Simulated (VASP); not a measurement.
A run of VASP 6.6.1:

Contents of INCAR:

```
PREC = Accurate
ENCUT = 500
EDIFF = 1E-6
ISMEAR = 0
SIGMA = 0.2
LREAL = F
LASPH = T
NELM = 120
ALGO = Normal
ISIF = 2
LWAVE = F
LCHARG = F
GGA = PE
NBANDS = 20
GGA_COMPAT = F
```

Contents of KPOINTS:

```
regular mesh
0
Gamma
  4 4 3
```

The input POSCAR:

```
Si2As3
1.0
    3.4364539042      0.0000000000      0.0000000000
    0.0000000000      3.3662320070      0.0000000000
    0.0000000000      0.0000000000      8.2010516714
Si As
2 3
Direct
    0.0000000000      0.5000000000     -0.0312435864
    0.5000000000      0.5000000000      0.5288070996
    0.5000000000      0.0000000000      0.7881160278
    0.5000000000      0.0000000000      0.1253571556
    0.0000000000      0.0000000000      0.4169632935
```

Potentials or basis: VASP PAW PBE potentials, release 64 (Si, As).

Launch:

```sh
$ cat potpaw_PBE.64/Si/POTCAR potpaw_PBE.64/As/POTCAR > POTCAR
$ mpirun -np 1 vasp_std > vasp.out
```

Hardware: 1 thread of Intel(R) Xeon(R) Processor (Emerald Rapids), on a shared host.

Task: Estimate the wall time of this run.

Result: Wall time 43 s on 1 thread of Intel(R) Xeon(R) Processor (Emerald Rapids) (shared host), peak memory 0.2 GiB. Counts: scf iterations 13, k points 18.
